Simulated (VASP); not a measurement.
Wanted: the native input for a VASP 6.6.1 run.

| Item | Value |
| --- | --- |
| Task | single point |
| Functional | PBE |
| Potentials or basis | VASP PAW PBE potentials, release 64 (Rb_sv, Se, I) |
| Cutoff | 500 eV |
| k mesh | 3 × 3 × 3 |
| Occupations | gaussian, width 0.2 eV |
| Spin | no spin polarisation |
| Dipole correction | no |
| Further INCAR settings | ALGO = Normal; EDIFF = 1e-06; NBANDS = 30 |

The structure of Rb2Se3I lies in POSCAR:

```
Rb2Se3I
1.0
    0.0000000000      4.9920596485      5.0198147543
    5.4230249035      0.0000000000      5.0198147543
    5.4230249035      4.9920596485      0.0000000000
Rb Se I
2 3 1
Direct
    0.5000000000      0.0000000000      0.0000000000
    0.0000000000      0.5000000000      0.5000000000
    0.0000000000      0.0000000000      0.0000000000
    0.7708160850      0.2291839150      0.2291839150
    0.2291839150      0.7708160850      0.7708160850
    0.5000000000      0.5000000000      0.5000000000
```

The cell was generated, and may not be a known phase.

The input as run:

INCAR

```
SYSTEM = Rb2Se3I
  ALGO = Normal
  EDIFF = 1E-6
  ENCUT = 500
  GGA = PE
  GGA_COMPAT = .FALSE.
  ISIF = 2
  ISMEAR = 0
  LASPH = .TRUE.
  LCHARG = .FALSE.
  LREAL = .FALSE.
  LWAVE = .FALSE.
  NBANDS = 30
  NELM = 120
  PREC = Accurate
  SIGMA = 0.2
```

KPOINTS

```
k-points
0
G
  3 3 3
  0 0 0
```

Potentials or basis: VASP PAW PBE potentials, release 64 (Rb_sv, Se, I).

Run with:

```bash
$ cat potpaw_PBE.64/Rb_sv/POTCAR potpaw_PBE.64/Se/POTCAR potpaw_PBE.64/I/POTCAR > POTCAR
$ mpirun -np 1 vasp_std > vasp.out
```

It gave:

```json
{
  "Pressure": "0.3 GPa",
  "Largest force": "0.056 eV/Å",
  "Band gap on the k mesh": "zero (an odd number of electrons rules out a gap without spin polarisation)"
}
```

Caveat: spin-orbit coupling is left out, which moves the levels of the heavy elements; an odd number of electrons without spin polarisation forces a metal; a magnetic or distorted state may lie lower.

Wall time 94 s on 1 thread of Intel Xeon 8481C, with other jobs on the host, peak memory 0.43 GiB.
